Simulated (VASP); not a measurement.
# Al30Cu (a cell with a defect) in VASP: a series of runs

The runs below take Al30Cu (a cell with a defect) through single point, with PBE+D3(BJ).

All numbers are computed with VASP 6.6.1; they aren't measurements. Logs are shortened: lines on timing, memory, paths and dates and some standing lists are left out, and cuts for length are marked.

## (1) The cell of the first run

The cell holds a defect, 31 atoms: a = 8.100 Å, b = 8.100 Å, c = 8.100 Å, α = 90.00°, β = 90.00°, γ = 90.00°.

## (2) Single point, PBE+D3(BJ)

File INCAR:

```
  ALGO = Normal
  EDIFF = 1E-7
  ENCUT = 520
  GGA = PE
  ISIF = 2
  ISMEAR = 0
  IVDW = 12
  LASPH = T
  LCHARG = F
  LREAL = Auto
  LWAVE = F
  NBANDS = 72
  NELM = 80
  PREC = Accurate
  SIGMA = 0.1
```

File KPOINTS:

```
k-points
0
Gamma
  3 3 3
```

File POSCAR:

```
Al30Cu
1.0
    8.1000000000      0.0000000000      0.0000000000
    0.0000000000      8.1000000000      0.0000000000
    0.0000000000      0.0000000000      8.1000000000
Al Cu
30 1
Direct
    0.5003713580     -0.0009212346     -0.0011746914
    0.7515149383      0.2475945679      0.0008841975
    0.7515051852      0.0011439506      0.2473348148
    0.0003728395      0.0029040741      0.0026451852
    0.2492314815      0.2475854321      0.0008850617
    0.5003750617      0.5006190123     -0.0043245679
    0.7506234568      0.7501823457      0.0002693827
    0.2492340741      0.0011330864      0.2473346914
    0.5003692593      0.2469428395      0.2466880247
    0.7452709877      0.4980187654      0.2495556790
    0.5003676543     -0.0040825926      0.5003648148
    0.7452520988      0.2498066667      0.4977628395
    0.7506243210      0.0005245679      0.7499227160
    0.0003743210      0.4931339506      0.0059660494
    0.2501243210      0.7501729630      0.0002698765
    0.2554674074      0.4980081481      0.2495550617
    0.5003717284      0.7528577778      0.2502397531
    0.0003667901      0.0062261728      0.4928753086
    0.2554790123      0.2497987654      0.4977609877
    0.5003697531      0.5033048148      0.5030514815
    0.7509266667      0.7480661728      0.5033562963
    0.2501155556      0.0005187654      0.7499223457
    0.5003708642      0.2504881481      0.7526120988
    0.7509243210      0.5036154321      0.7478096296
    0.0003696296      0.7401781481      0.2580937037
    0.2498093827      0.7480545679      0.5033586420
    0.0003708642      0.2583592593      0.7399091358
    0.2498218519      0.5036055556      0.7478141975
    0.5003717284      0.7525849383      0.7523313580
    0.0003714815      0.7480814815      0.7478307407
    0.0003732099      0.3987701235      0.3985495062
```

Potentials or basis: VASP PAW PBE potentials, release 64 (Al, Cu).

The run is started by

```bash
$ cat potpaw_PBE.64/Al/POTCAR potpaw_PBE.64/Cu/POTCAR > POTCAR
$ mpirun -np 1 vasp_std > vasp.out
```

OUTCAR:

```text
EDIFF = 1E-7
   ENCUT = 520
   GGA = PE
   ISIF = 2
   ISMEAR = 0
   IVDW = 12
   LASPH = T
   LREAL = Auto
   NELM = 80
   PREC = Accurate
 IVDW          = 12

 ion  position               nearest neighbor table
   1  0.500  0.999  0.999-  29 2.82   9 2.84  23 2.85  17 2.85   7 2.86  15 2.86  13 2.86  22 2.86
                             3 2.86   5 2.86   8 2.86   2 2.86
   2  0.752  0.248  0.001-   3 2.82   4 2.83  14 2.83   9 2.85  13 2.85  10 2.86  23 2.86   1 2.86
                             6 2.89  24 2.92  27 2.92
   3  0.752  0.001  0.247-   2 2.82   4 2.83  18 2.83   9 2.85   7 2.85  12 2.86  17 2.86   1 2.86
                            11 2.89  21 2.92  25 2.92
   4  0.000  0.003  0.003-   5 2.83   2 2.83   8 2.83   3 2.83  22 2.88  13 2.88   7 2.88  15 2.88
                            30 2.92  25 2.97  27 2.97
   5  0.249  0.248  0.001-   8 2.82   4 2.83  14 2.83   9 2.85  22 2.85  16 2.86  23 2.86   1 2.86
                             6 2.89  28 2.92  27 2.92
   6  0.500  0.501  0.996-  23 2.83  29 2.84  28 2.85  24 2.85  10 2.86  16 2.86  15 2.86   7 2.86
                             2 2.89   5 2.89   9 2.89  17 2.90
   7  0.751  0.750  0.000-   3 2.85  29 2.85  24 2.86   1 2.86   6 2.86  17 2.87  13 2.87  10 2.87
                            30 2.88   4 2.88  14 2.90  25 2.91
   8  0.249  0.001  0.247-   5 2.82   4 2.83  18 2.83   9 2.85  15 2.85  19 2.86  17 2.86   1 2.86
                            11 2.89  26 2.92  25 2.92
   9  0.500  0.247  0.247-   1 2.84  12 2.84  19 2.84  16 2.84  10 2.84   3 2.85   5 2.85   8 2.85
[... 28 lines left out ...]
                            20 2.88  28 2.89  24 2.89  11 2.90
  24  0.751  0.504  0.748-  21 2.80  30 2.83  27 2.83  20 2.84   6 2.85   7 2.86  29 2.86  23 2.89
                            12 2.89  14 2.91   2 2.92
  25  0.000  0.740  0.258-  26 2.83  21 2.83  10 2.85  16 2.85  14 2.86  18 2.87   7 2.91  15 2.91
                             8 2.92   3 2.92   4 2.97  31 2.99
  26  0.250  0.748  0.503-  28 2.80  30 2.83  25 2.83  20 2.84  11 2.85  22 2.86  29 2.86  17 2.89
                            16 2.89  18 2.91   8 2.92
  27  0.000  0.258  0.740-  28 2.83  24 2.83  19 2.85  12 2.85  18 2.86  14 2.87  13 2.91  22 2.91
                             2 2.92   5 2.92   4 2.97  31 2.99
  28  0.250  0.504  0.748-  26 2.80  30 2.83  27 2.83  20 2.84   6 2.85  15 2.86  29 2.86  23 2.89
                            19 2.89  14 2.91   5 2.92
  29  0.500  0.753  0.752-   1 2.82  11 2.84   6 2.84  15 2.85   7 2.85  22 2.85  13 2.85  20 2.86
                            24 2.86  28 2.86  21 2.86  26 2.86
  30  0.000  0.748  0.748-  26 2.83  24 2.83  21 2.83  28 2.83  22 2.88   7 2.88  13 2.88  15 2.88
                             4 2.92  14 2.94  18 2.94
  31  0.000  0.399  0.399-  19 2.52  12 2.52  16 2.52  10 2.52  27 2.99  25 2.99

  LATTYP: Found a simple cubic cell.
 ALAT       =     8.1000000000

  Lattice vectors:

 A1 = (   8.1000000000,   0.0000000000,   0.0000000000)
 A2 = (   0.0000000000,   8.1000000000,   0.0000000000)
 A3 = (   0.0000000000,   0.0000000000,   8.1000000000)

Analysis of symmetry for initial positions (statically):
=====================================================================
 Subroutine PRICEL returns:
 Original cell was already a primitive cell.

 Routine SETGRP: Setting up the symmetry group for a
 simple cubic supercell.

 Subroutine GETGRP returns: Found  1 space group operations
 (whereof  1 operations were pure point group operations)
 out of a pool of 48 trial point group operations.

The static configuration has the point symmetry C_1 .

Analysis of symmetry for dynamics (positions and initial velocities):
=====================================================================
 Subroutine PRICEL returns:
 Original cell was already a primitive cell.

 Routine SETGRP: Setting up the symmetry group for a
 simple cubic supercell.

 Subroutine GETGRP returns: Found  1 space group operations
 (whereof  1 operations were pure point group operations)
 out of a pool of 48 trial point group operations.

The dynamic configuration has the point symmetry C_1 .

 Subroutine INISYM returns: Found  1 space group operations
 (whereof  1 operations are pure point group operations),
 and found     1 'primitive' translations

----------------------------------------------------------------------------------------

                                     Primitive cell

  volume of cell :     531.4410

  direct lattice vectors                    reciprocal lattice vectors
     8.100000000  0.000000000  0.000000000     0.123456790  0.000000000  0.000000000
     0.000000000  8.100000000  0.000000000     0.000000000  0.123456790  0.000000000
     0.000000000  0.000000000  8.100000000     0.000000000  0.000000000  0.123456790

[... 85 lines left out ...]
  Length of vectors
     0.041152263  0.041152263  0.041152263

  Shift w.r.t. Gamma in fractional coordinates (k-lattice)
     0.000000000  0.000000000  0.000000000

 Subroutine IBZKPT returns following result:
 ===========================================

 Found     14 irreducible k-points:

 Following reciprocal coordinates:
            Coordinates               Weight
  0.000000  0.000000  0.000000      1.000000
  0.333333  0.000000  0.000000      2.000000
  0.000000  0.333333  0.000000      2.000000
  0.000000  0.000000  0.333333      2.000000
  0.333333  0.333333  0.000000      2.000000
  0.000000  0.333333  0.333333      2.000000
  0.333333  0.000000  0.333333      2.000000
 -0.333333  0.333333  0.000000      2.000000
 -0.333333  0.000000  0.333333      2.000000
  0.000000 -0.333333  0.333333      2.000000
  0.333333  0.333333  0.333333      2.000000
 -0.333333  0.333333  0.333333      2.000000
 -0.333333 -0.333333  0.333333      2.000000
  0.333333 -0.333333  0.333333      2.000000
   k-points           NKPTS =     14   k-points in BZ     NKDIM =     14   number of bands    NBANDS=     72
   number of dos      NEDOS =    301   number of ions     NIONS =     31
   total plane-waves  NPLWV = 216000
   dimension x,y,z NGX =    60 NGY =   60 NGZ =   60
   dimension x,y,z NGXF=   120 NGYF=  120 NGZF=  120
   ions per type =              30   1
   NGX,Y,Z   is equivalent  to a cutoff of  12.31, 12.31, 12.31 a.u.
   NGXF,Y,Z  is equivalent  to a cutoff of  24.63, 24.63, 24.63 a.u.
 SYSTEM =  unknown system
   PREC   = accura    normal or accurate (medium, high low for compatibility)
   ISTART =      0    job   : 0-new  1-cont  2-samecut
   ICHARG =      2    charge: 1-file 2-atom 10-const
   ISPIN  =      1    spin polarized calculation?
   LNONCOLLINEAR =      F non collinear calculations
   LSORBIT =      F    spin-orbit coupling
   LASPH  =      T    aspherical Exc in radial PAW
   ENCUT  =  520.0 eV  38.22 Ry    6.18 a.u.  15.06 15.06 15.06*2*pi/ulx,y,z
   NELM   =     80;   NELMIN=  2; NELMDL= -5     # of ELM steps
   EDIFF  = 0.1E-06   stopping-criterion for ELM
   LREAL  =      T    real-space projection
   EDIFFG = 0.1E-05   stopping-criterion for IOM
   NSW    =      0    number of steps for IOM
   IBRION =     -1    ionic relax: 0-MD 1-quasi-New 2-CG
   NFREE  =      0    steps in history (QN), initial steepest desc. (CG)
   ISIF   =      2    stress and relaxation
   ISYM   =      2    0-nonsym 1-usesym 2-fastsym
   POTIM  = 0.5000    time-step for ionic-motion
   TEBEG  =    0.0;   TEEND  =   0.0 temperature during run
   PSTRESS=    0.0 pullay stress
   NELECT =     101.0000    total number of electrons
   NUPDOWN=      -1.0000    fix difference up-down
   EMIN   =  10.00;   EMAX   =-10.00  energy-range for DOS
   EFERMI =   0.00;   METHOD = LEGACY
   ISMEAR =     0;   SIGMA  =   0.10  broadening in eV -4-tet -1-fermi 0-gaus
   EFERMI_NEDOS =   21; number of points for ismear=-14 and -15
   IALGO  =     38    algorithm
   IMIX   =      4    mixing-type and parameters
     AMIX     =   0.40;   BMIX     =  1.00
     AMIX_MAG =   1.60;   BMIX_MAG =  1.00
  volume/ion in A,a.u.               =      17.14       115.69
  Fermi-wavevector in a.u.,A,eV,Ry     =   0.941233  1.778672 12.053656  0.885919
  Thomas-Fermi vector in A             =   2.068723
   LORBIT       =      0    0 simple, 1 ext, 2 COOP (PROOUT), +10 PAW based schemes
   GGA     = PE    functional components
   LHFCALC =     F    Hartree Fock is set to
   AEXX    =    0.0000 exact exchange contribution
   IVDW    =    12    specifies the selected vdW correction
   LEPSILON=     F    determine dielectric tensor
   LRPA    =     F    only Hartree local field effects (RPA)
 non-spin polarized calculation
 Gauss-broadening in eV      SIGMA  =   0.10
  energy-cutoff  :      520.00
  volume of cell :      531.44
 maximum number of plane-waves:     14358
   NGX = 31   NGY = 31   NGZ = 31

 number of electron     100.9999991 magnetization

 Free energy of the ion-electron system (eV)
  ---------------------------------------------------
  ext. energy  EPLUGINS =         0.00000000
  ---------------------------------------------------
  free energy    TOTEN  =      -115.39803895 eV

  energy without entropy =     -115.35765905  energy(sigma->0) =     -115.37784900

 E-fermi :   7.3238     XC(G=0): -10.0529

 val. band max:        7.2849877111   @ k =   0.0000   0.0000   0.3333
 cond. band min:       7.3470738581   @ k =   0.0000   0.0000   0.0000
 fundamental gap:      0.0620861470
 Fermi energy:         7.3237920551

 k-point     1 :       0.0000    0.0000    0.0000
  band No.  band energies     occupation
      1      -3.4049      2.00000
      2      -1.2819      2.00000
      3      -1.2815      2.00000
      4      -1.2388      2.00000
      5      -1.2148      2.00000
      6      -1.0410      2.00000
[... 899 lines left out ...]
     61       9.1979      0.00000
     62       9.2101      0.00000
 [bands above 62 left out]

------------------------ aborting loop because EDIFF is reached ----------------------------------------

 Edisp (eV)  -10.09322

 E8    (eV) :    -4.5071

  FORCE on cell =-STRESS in cart. coord.  units (eV):
  Direction    XX          YY          ZZ          XY          YZ          ZX
  --------------------------------------------------------------------------------------
  -------------------------------------------------------------------------------------
  Total     -12.23898   -17.77651   -17.78202     0.00292    -0.19568     0.00181
  in kB     -36.89783   -53.59224   -53.60885     0.00881    -0.58993     0.00545
  external pressure =      -48.03 kB  Pullay stress =        0.00 kB

 VOLUME and BASIS-vectors are now :
 -----------------------------------------------------------------------------
  energy-cutoff  :      520.00
  volume of cell :      531.44
      direct lattice vectors                 reciprocal lattice vectors
     8.100000000  0.000000000  0.000000000     0.123456790  0.000000000  0.000000000
     0.000000000  8.100000000  0.000000000     0.000000000  0.123456790  0.000000000
     0.000000000  0.000000000  8.100000000     0.000000000  0.000000000  0.123456790

 POSITION                                       TOTAL-FORCE (eV/Angst)
 -----------------------------------------------------------------------------------
      4.05301      8.09254      8.09048         0.001995     -0.009018     -0.009197
      6.08727      2.00552      0.00716         0.007569     -0.003065     -0.004654
      6.08719      0.00927      2.00341         0.007852     -0.005877     -0.002319
      0.00302      0.02352      0.02143        -0.000799     -0.001125     -0.000642
      2.01878      2.00544      0.00717        -0.007363     -0.003944     -0.006310
      4.05304      4.05501      8.06497        -0.000753      0.002719     -0.007738
[... 23 lines left out ...]
      0.00301      6.05946      6.05743         0.000169     -0.002143     -0.002287
      0.00302      3.23004      3.22825        -0.000302      0.157372      0.157227
 -----------------------------------------------------------------------------------
    total drift:                                0.008141      0.007200      0.005585

  FREE ENERGIE OF THE ION-ELECTRON SYSTEM (eV)
  ---------------------------------------------------
  free  energy   TOTEN  =      -125.4912544236 eV

  energy  without entropy=     -125.4508745232  energy(sigma->0) =     -125.47106447
```

Wall time 12 min (1 thread of Intel Xeon Platinum 8375C at 2.90GHz (Ice Lake), shared host); peak memory 0.66 GiB.

Results:

| Property | Result |
| --- | --- |
| Free energy | -125.4913 eV |
| Pressure | -4.8 GPa |
| Largest force | 0.222 eV/Å |
| Band gap on the k mesh | zero (an odd number of electrons rules out a gap without spin polarisation) |
| Dispersion energy per atom | -0.326 eV |

Forces in eV/Å, atoms in the order of the input:
```
Al   0.002 -0.009 -0.009
Al   0.008 -0.003 -0.005
Al   0.008 -0.006 -0.002
Al  -0.001 -0.001 -0.001
Al  -0.007 -0.004 -0.006
Al  -0.001  0.003 -0.008
Al   0.003 -0.003  0.000
Al  -0.007 -0.006 -0.003
Al   0.000 -0.009 -0.010
Al   0.005 -0.016 -0.013
Al   0.000 -0.008  0.003
Al   0.006 -0.014 -0.016
Al   0.003  0.002 -0.006
Al  -0.002 -0.004 -0.012
Al   0.001 -0.005 -0.003
Al  -0.005 -0.016 -0.015
Al   0.000 -0.004 -0.006
Al  -0.001 -0.011 -0.002
Al  -0.006 -0.015 -0.016
Al  -0.001  0.001  0.001
Al   0.001 -0.009  0.003
Al   0.002  0.002 -0.005
Al   0.000 -0.007 -0.005
Al   0.000  0.002 -0.009
Al  -0.002 -0.020  0.003
Al  -0.002 -0.009  0.004
Al  -0.001  0.002 -0.018
Al  -0.002  0.003 -0.009
Al   0.000  0.009  0.009
Al   0.000 -0.002 -0.002
Cu   0.000  0.157  0.157
```

## (3) Single point, PBE+D3(BJ)

File INCAR:

```
SYSTEM = Al30Cu
ALGO     = Normal         ! electronic algorithm
EDIFF    = 1E-6           ! SCF threshold, eV
ENCUT    = 520            ! plane-wave cutoff, eV
GGA      = PE             ! functional
ISIF     = 2              ! what is computed and relaxed
ISMEAR   = 0              ! smearing method
IVDW     = 12             ! dispersion correction
LASPH    = .TRUE.         ! aspherical terms in the spheres
LCHARG   = .FALSE.        ! write CHGCAR
LREAL    = Auto         
LWAVE    = .FALSE.        ! write WAVECAR
NBANDS   = 72             ! bands
NELM     = 80             ! most SCF steps
PREC     = Accurate       ! precision mode
SIGMA    = 0.1            ! smearing width, eV
```

File KPOINTS:

```
k-points
0
G
  3 3 3
  0 0 0
```

File POSCAR:

```
Al30Cu
1.0
    8.1000000000      0.0000000000      0.0000000000
    0.0000000000      8.1000000000      0.0000000000
    0.0000000000      0.0000000000      8.1000000000
Al Cu
30 1
Direct
    0.5002477778      0.0002897531      0.0001203704
    0.7518634568      0.2487800000      0.0012834568
    0.7518539506      0.0014586420      0.2486048148
    0.0002488889      0.0034581481      0.0032830864
    0.2486355556      0.2487706173      0.0012846914
    0.5002535802      0.5014146914     -0.0039000000
    0.7500493827      0.7509180247      0.0008809877
    0.2486366667      0.0014480247      0.2486051852
    0.5002465432      0.2479334568      0.2477641975
    0.7477574074      0.4969669136      0.2494650617
    0.5002444444     -0.0037402469      0.5012450617
    0.7477438272      0.2496346914      0.4967943210
    0.7500498765      0.0010518519      0.7507425926
    0.0002509877      0.4948767901      0.0036582716
    0.2504504938      0.7509098765      0.0008798765
    0.2527349383      0.4969585185      0.2494655556
    0.5002490123      0.7521055556      0.2511441975
    0.0002425926      0.0038320988      0.4947030864
    0.2527416049      0.2496265432      0.4967934568
    0.5002460494      0.5032638272      0.5030962963
    0.7508761728      0.7475898765      0.5039265432
    0.2504419753      0.0010440741      0.7507439506
    0.5002476543      0.2513082716      0.7519428395
    0.7508748148      0.5041018519      0.7474186420
    0.0002466667      0.7403500000      0.2582437037
    0.2496116049      0.7475775309      0.5039285185
    0.0002477778      0.2584233333      0.7401697531
    0.2496234568      0.5040911111      0.7474225926
    0.5002477778      0.7533086420      0.7531401235
    0.0002485185      0.7491746914      0.7490081481
    0.0002476543      0.4245906173      0.4244435802
```

Potentials or basis: VASP PAW PBE potentials, release 64 (Al, Cu).

The run is started by

```bash
$ cat potpaw_PBE.64/Al/POTCAR potpaw_PBE.64/Cu/POTCAR > POTCAR
$ mpirun -np 1 vasp_std > vasp.out
```

Wall time 12 min (1 thread of Intel Xeon Platinum 8375C at 2.90GHz (Ice Lake), shared host); peak memory 0.66 GiB.

The run converged. Its results:

```yaml
Free_energy: -125.5873 eV
Pressure: -4.9 GPa
Largest_force: 0.382 eV/Å
Band_gap_on_the_k_mesh: zero (an odd number of electrons rules out a gap without spin polarisation)
Dispersion_energy_per_atom: -0.326 eV
```

Forces on the atoms (eV/Å):
```
Al   0.001 -0.004 -0.005
Al   0.011  0.000 -0.007
Al   0.012 -0.007 -0.001
Al   0.000 -0.006 -0.006
Al  -0.012  0.000 -0.007
Al   0.000  0.004 -0.018
Al  -0.007 -0.002 -0.006
Al  -0.011 -0.007  0.000
Al   0.000 -0.013 -0.012
Al   0.033 -0.034 -0.009
Al   0.000 -0.018  0.003
Al   0.033 -0.009 -0.033
Al  -0.007 -0.005 -0.003
Al   0.000  0.001 -0.025
Al   0.010 -0.003 -0.005
Al  -0.034 -0.033 -0.009
Al   0.000 -0.013 -0.007
Al   0.000 -0.026  0.002
Al  -0.034 -0.009 -0.032
Al   0.000 -0.007 -0.007
Al   0.002 -0.017 -0.003
Al   0.010 -0.005 -0.003
Al   0.000 -0.006 -0.013
Al   0.001 -0.004 -0.016
Al  -0.002 -0.020 -0.008
Al  -0.003 -0.017 -0.003
Al  -0.002 -0.008 -0.019
Al  -0.003 -0.003 -0.016
Al   0.000  0.003  0.002
Al   0.002 -0.002 -0.004
Cu   0.000  0.270  0.270
```

Stress tensor (GPa, compression positive):
```
-4.08  0.00  0.00
 0.00 -5.34 -0.01
 0.00 -0.01 -5.34
```

Levels at points of the mesh, in eV from the Fermi level:
| k point | band 47 | band 48 | band 49 | band 50 | band 51 | band 52 | band 53 | band 54 | band 55 | band 56 |
| --- | --- | --- | --- | --- | --- | --- | --- | --- | --- | --- |
| (0.00, 0.00, 0.00) | -0.31 | -0.20 | -0.05 | 0.03 | 0.54 | 0.65 | 0.67 | 0.70 | 0.70 | 0.80 |

The gap in the log of VASP goes by the Fermi energy; the results here count the filled bands.